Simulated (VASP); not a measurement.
# TeMoS in VASP: settings compared

The runs below take TeMoS through single point, with PBE, PBEsol.

Everything below comes from runs of VASP 6.6.1. Logs are shortened: lines on timing, memory, paths and dates and some standing lists are left out, and cuts for length are marked.

### Step 1. The cell of the first run

The cell holds a slab with vacuum, 3 atoms: a = 3.341 Å, b = 3.341 Å, c = 30.550 Å, α = 90.00°, β = 90.00°, γ = 120.00°.

### Step 2. Single point, PBE

Input file INCAR:

```
SYSTEM = TeMoS
  ALGO = Normal
  DIPOL = 0.5 0.5 0.295
  EDIFF = 1E-6
  ENCUT = 400
  GGA = PE
  GGA_COMPAT = .FALSE.
  IDIPOL = 3
  ISIF = 2
  ISMEAR = 0
  LASPH = .TRUE.
  LCHARG = .TRUE.
  LDIPOL = .TRUE.
  LELF = .TRUE.
  LREAL = .FALSE.
  LVACPOTAV = .TRUE.
  LVHAR = .TRUE.
  LWAVE = .FALSE.
  NBANDS = 20
  NELM = 120
  NELMDL = -8
  PREC = Accurate
  SIGMA = 0.01
```

Input file KPOINTS:

```
k-points
0
G
  6 6 1
  0 0 0
```

Input file POSCAR:

```
TeMoS
1.0
    3.3412161630      0.0000000000      0.0000000000
   -1.6706080815      2.8935780767      0.0000000000
    0.0000000000      0.0000000000     30.5502953008
Mo S Te
1 1 1
Direct
    0.0000000000      0.0000000000      0.3005047140
    0.3333333333      0.6666666667      0.3476552986
    0.6666666667      0.3333333333      0.2356284987
```

Potentials or basis: VASP PAW PBE potentials, release 64 (Mo_sv, S, Te).

Command:

```console
$ cat potpaw_PBE.64/Mo_sv/POTCAR potpaw_PBE.64/S/POTCAR potpaw_PBE.64/Te/POTCAR > POTCAR
$ mpirun -np 1 vasp_std > vasp.out
```

OUTCAR:

```text
SYSTEM = TeMoS
   EDIFF = 1E-6
   ENCUT = 400
   GGA = PE
   ISIF = 2
   ISMEAR = 0
   LASPH = .TRUE.
   LREAL = .FALSE.
   NELM = 120
   NELMDL = -8
   PREC = Accurate

 ion  position               nearest neighbor table
   1  0.000  0.000  0.301-   2 2.41   2 2.41   2 2.41   3 2.77   3 2.77   3 2.77
   2  0.333  0.667  0.348-   1 2.41   1 2.41   1 2.41
   3  0.667  0.333  0.236-   1 2.77   1 2.77   1 2.77

  LATTYP: Found a hexagonal cell.
 ALAT       =     3.3412161630
 C/A-ratio  =     9.1434656755

  Lattice vectors:

 A1 = (   3.3412161630,   0.0000000000,   0.0000000000)
 A2 = (  -1.6706080815,   2.8935780767,   0.0000000000)
 A3 = (   0.0000000000,   0.0000000000,  30.5502953008)

Analysis of symmetry for initial positions (statically):
=====================================================================
 Subroutine PRICEL returns:
 Original cell was already a primitive cell.

 Routine SETGRP: Setting up the symmetry group for a
 hexagonal supercell.

 Subroutine GETGRP returns: Found  6 space group operations
 (whereof  6 operations were pure point group operations)
 out of a pool of 24 trial point group operations.

The static configuration has the point symmetry C_3v.

Analysis of symmetry for dynamics (positions and initial velocities):
=====================================================================
 Subroutine PRICEL returns:
 Original cell was already a primitive cell.

 Routine SETGRP: Setting up the symmetry group for a
 hexagonal supercell.

 Subroutine GETGRP returns: Found  6 space group operations
 (whereof  6 operations were pure point group operations)
 out of a pool of 24 trial point group operations.

The dynamic configuration has the point symmetry C_3v.

 Subroutine INISYM returns: Found  6 space group operations
 (whereof  6 operations are pure point group operations),
 and found     1 'primitive' translations

----------------------------------------------------------------------------------------

                                     Primitive cell

  volume of cell :     295.3624

  direct lattice vectors                    reciprocal lattice vectors
     3.341216163  0.000000000  0.000000000     0.299292219  0.172796443  0.000000000
    -1.670608081  2.893578077  0.000000000     0.000000000  0.345592887  0.000000000
     0.000000000  0.000000000 30.550295301     0.000000000  0.000000000  0.032732908

  length of vectors
     3.341216163  3.341216163 30.550295301     0.345592887  0.345592887  0.032732908

  position of ions in fractional coordinates (direct lattice)
     0.000000000  0.000000000  0.300504714
     0.333333333  0.666666667  0.347655299
     0.666666667  0.333333333  0.235628499

  ion indices of the primitive-cell ions
   primitive index   ion index
                 1           1
                 2           2
                 3           3

----------------------------------------------------------------------------------------

 KPOINTS: k-points

Automatic generation of k-mesh.
 Grid dimensions read from file:
 generate k-points for:    6    6    1

 Generating k-lattice:

  Cartesian coordinates                     Fractional coordinates (reciprocal lattice)
     0.049882037  0.028799407  0.000000000     0.166666667  0.000000000  0.000000000
     0.000000000  0.057598814  0.000000000     0.000000000  0.166666667  0.000000000
     0.000000000  0.000000000  0.032732908     0.000000000  0.000000000  1.000000000

  Length of vectors
     0.057598814  0.057598814  0.032732908

  Shift w.r.t. Gamma in fractional coordinates (k-lattice)
     0.000000000  0.000000000  0.000000000

 Subroutine IBZKPT returns following result:
 ===========================================

 Found      7 irreducible k-points:

 Following reciprocal coordinates:
            Coordinates               Weight
  0.000000  0.000000  0.000000      1.000000
  0.166667  0.000000  0.000000      6.000000
  0.333333  0.000000  0.000000      6.000000
  0.500000  0.000000  0.000000      3.000000
  0.166667  0.166667  0.000000      6.000000
  0.333333  0.166667  0.000000     12.000000
  0.333333  0.333333  0.000000      2.000000
   k-points           NKPTS =      7   k-points in BZ     NKDIM =      7   number of bands    NBANDS=     20
   number of dos      NEDOS =    301   number of ions     NIONS =      3
   total plane-waves  NPLWV = 115200
   dimension x,y,z NGX =    24 NGY =   24 NGZ =  200
   dimension x,y,z NGXF=    48 NGYF=   48 NGZF=  400
   ions per type =               1   1   1
   NGX,Y,Z   is equivalent  to a cutoff of  11.94, 11.94, 10.88 a.u.
   NGXF,Y,Z  is equivalent  to a cutoff of  23.88, 23.88, 21.77 a.u.
 SYSTEM =  TeMoS
   PREC   = accura    normal or accurate (medium, high low for compatibility)
   ISTART =      0    job   : 0-new  1-cont  2-samecut
   ICHARG =      2    charge: 1-file 2-atom 10-const
   ISPIN  =      1    spin polarized calculation?
   LNONCOLLINEAR =      F non collinear calculations
   LSORBIT =      F    spin-orbit coupling
   LASPH  =      T    aspherical Exc in radial PAW
   ENCUT  =  400.0 eV  29.40 Ry    5.42 a.u.   5.45  5.45 49.82*2*pi/ulx,y,z
   NELM   =    120;   NELMIN=  2; NELMDL= -8     # of ELM steps
   EDIFF  = 0.1E-05   stopping-criterion for ELM
   LREAL  =      F    real-space projection
   EDIFFG = 0.1E-04   stopping-criterion for IOM
   NSW    =      0    number of steps for IOM
   IBRION =     -1    ionic relax: 0-MD 1-quasi-New 2-CG
   NFREE  =      0    steps in history (QN), initial steepest desc. (CG)
   ISIF   =      2    stress and relaxation
   ISYM   =      2    0-nonsym 1-usesym 2-fastsym
   POTIM  = 0.5000    time-step for ionic-motion
   TEBEG  =    0.0;   TEEND  =   0.0 temperature during run
   PSTRESS=    0.0 pullay stress
   NELECT =      26.0000    total number of electrons
   NUPDOWN=      -1.0000    fix difference up-down
   EMIN   =  10.00;   EMAX   =-10.00  energy-range for DOS
   EFERMI =   0.00;   METHOD = LEGACY
   ISMEAR =     0;   SIGMA  =   0.01  broadening in eV -4-tet -1-fermi 0-gaus
   EFERMI_NEDOS =   21; number of points for ismear=-14 and -15
   IALGO  =     38    algorithm
   IMIX   =      4    mixing-type and parameters
     AMIX     =   0.40;   BMIX     =  1.00
     AMIX_MAG =   1.60;   BMIX_MAG =  1.00
  volume/ion in A,a.u.               =      98.45       664.40
  Fermi-wavevector in a.u.,A,eV,Ry     =   0.728251  1.376194  7.215836  0.530349
  Thomas-Fermi vector in A             =   1.819677
   LORBIT       =      0    0 simple, 1 ext, 2 COOP (PROOUT), +10 PAW based schemes
   GGA     = PE    functional components
   LHFCALC =     F    Hartree Fock is set to
   AEXX    =    0.0000 exact exchange contribution
   IVDW    =     0    specifies the selected vdW correction
   LEPSILON=     F    determine dielectric tensor
   LRPA    =     F    only Hartree local field effects (RPA)
 non-spin polarized calculation
 Gauss-broadening in eV      SIGMA  =   0.01
  energy-cutoff  :      400.00
  volume of cell :      295.36
 maximum number of plane-waves:      5487
 NGX is ok and might be reduce to    24
   NGX = 11   NGY = 11   NGZ = 99

 number of electron      26.0000001 magnetization

 dipolmoment           0.000000      0.000000      0.065944 electrons x Angstroem

 Free energy of the ion-electron system (eV)
  ---------------------------------------------------
  ext. energy  EPLUGINS =         0.00000000
  ---------------------------------------------------
  free energy    TOTEN  =       -19.25861975 eV

  energy without entropy =      -19.25861975  energy(sigma->0) =      -19.25861975

 E-fermi :  -1.7341     XC(G=0):  -2.6743

 val. band max:       -1.9053446879   @ k =   0.3333   0.3333   0.0000
 cond. band min:      -1.5352535714   @ k =   0.1667   0.1667   0.0000
 fundamental gap:      0.3700911164
 Fermi energy:        -1.7341202997

 k-point     1 :       0.0000    0.0000    0.0000
  band No.  band energies     occupation
      1     -63.3050      2.00000
      2     -37.4014      2.00000
      3     -37.3340      2.00000
      4     -37.3340      2.00000
      5     -15.9827      2.00000
      6     -15.0369      2.00000
[... 12 lines left out ...]
     19       2.3912      0.00000
     20       2.9418      0.00000

 k-point     2 :       0.1667    0.0000    0.0000
  band No.  band energies     occupation
      1     -63.3001      2.00000
      2     -37.3943      2.00000
      3     -37.3865      2.00000
      4     -37.3472      2.00000
      5     -15.6215      2.00000
      6     -14.7765      2.00000
[... 12 lines left out ...]
     19       2.8977      0.00000
     20       3.4745      0.00000

 k-point     3 :       0.3333    0.0000    0.0000
  band No.  band energies     occupation
      1     -63.2903      2.00000
      2     -37.5032      2.00000
      3     -37.3734      2.00000
      4     -37.3674      2.00000
      5     -14.9644      2.00000
      6     -13.8735      2.00000
[... 12 lines left out ...]
     19       3.6962      0.00000
     20       4.0868      0.00000

 k-point     4 :       0.5000    0.0000    0.0000
  band No.  band energies     occupation
      1     -63.2854      2.00000
      2     -37.5583      2.00000
      3     -37.3864      2.00000
      4     -37.3563      2.00000
      5     -14.6988      2.00000
      6     -12.9832      2.00000
[... 12 lines left out ...]
     19       3.1783      0.00000
     20       4.6858      0.00000

 k-point     5 :       0.1667    0.1667    0.0000
  band No.  band energies     occupation
      1     -63.2928      2.00000
      2     -37.4646      2.00000
      3     -37.3789      2.00000
      4     -37.3720      2.00000
      5     -15.1084      2.00000
      6     -14.1872      2.00000
[... 12 lines left out ...]
     19       3.8925      0.00000
     20       4.3451      0.00000

 k-point     6 :       0.3333    0.1667    0.0000
  band No.  band energies     occupation
      1     -63.2854      2.00000
      2     -37.5297      2.00000
      3     -37.4159      2.00000
      4     -37.3563      2.00000
      5     -14.6799      2.00000
      6     -13.0986      2.00000
[... 12 lines left out ...]
     19       4.5309      0.00000
     20       5.0582      0.00000

 k-point     7 :       0.3333    0.3333    0.0000
  band No.  band energies     occupation
      1     -63.2830      2.00000
      2     -37.4961      2.00000
      3     -37.4841      2.00000
      4     -37.3508      2.00000
      5     -14.5318      2.00000
      6     -12.6276      2.00000
[... 12 lines left out ...]
     19       4.8418      0.00000
     20       5.3423      0.00000

------------------------ aborting loop because EDIFF is reached ----------------------------------------

  FORCE on cell =-STRESS in cart. coord.  units (eV):
  Direction    XX          YY          ZZ          XY          YZ          ZX
  --------------------------------------------------------------------------------------
  -------------------------------------------------------------------------------------
  Total       -0.0599372     -0.0599372      0.8341587      0.0000000      0.0000000     -0.0000000
  in kB       -0.3251260     -0.3251260      4.5248487      0.0000000      0.0000000     -0.0000000
  external PRESSURE =       1.2915323 kB  Pullay stress =       0.0000000 kB

 VOLUME and BASIS-vectors are now :
 -----------------------------------------------------------------------------
  energy-cutoff  :      400.00
  volume of cell :      295.36
      direct lattice vectors                 reciprocal lattice vectors
     3.341216163  0.000000000  0.000000000     0.299292219  0.172796443  0.000000000
    -1.670608081  2.893578077  0.000000000     0.000000000  0.345592887  0.000000000
     0.000000000  0.000000000 30.550295301     0.000000000  0.000000000  0.032732908

 POSITION                                       TOTAL-FORCE (eV/Angst)
 -----------------------------------------------------------------------------------
      0.00000      0.00000      9.18051        -0.000000      0.000000      0.070547
     -0.00000      1.92905     10.62097         0.000000      0.000000      0.236300
      1.67061      0.96453      7.19852         0.000000     -0.000000     -0.306847
 -----------------------------------------------------------------------------------
    total drift:                               -0.000000      0.000000     -0.000458

  FREE ENERGIE OF THE ION-ELECTRON SYSTEM (eV)
  ---------------------------------------------------
  free  energy   TOTEN  =       -19.2586197494 eV

  energy  without entropy=      -19.2586197494  energy(sigma->0) =      -19.25861975

 vacuum level on the upper side and lower side of the slab         3.412         2.178
```

Run time: 2.2 min. Hardware: 1 thread of Intel Xeon 8481C, shared host; peak memory 0.33 GiB.

What came out:

| Item | Value |
| --- | --- |
| Free energy | -19.2586 eV |
| Largest force | 0.307 eV/Å |
| Band gap on the k mesh | 0.37 eV (least direct gap 0.52 eV) |

Forces in eV/Å, atoms in the order of the input:
```
Mo   0.000  0.000  0.071
S    0.000  0.000  0.236
Te   0.000  0.000 -0.307
```

Levels at points of the mesh, in eV from the valence-band top:
```tsv
k point	band 9	band 10	band 11	band 12	band 13	band 14	band 15	band 16	band 17	band 18
(0.00, 0.00, 0.00)	-3.47	-3.31	-0.70	-0.70	-0.36	1.14	1.14	3.33	3.81	3.81
(0.50, 0.00, 0.00)	-4.16	-3.59	-2.79	-1.44	-0.78	1.02	1.27	3.11	3.27	4.89
```

Caveat: spin-orbit coupling is left out, which moves the levels of the heavy elements.

(Part 1 of 2 ends here.)
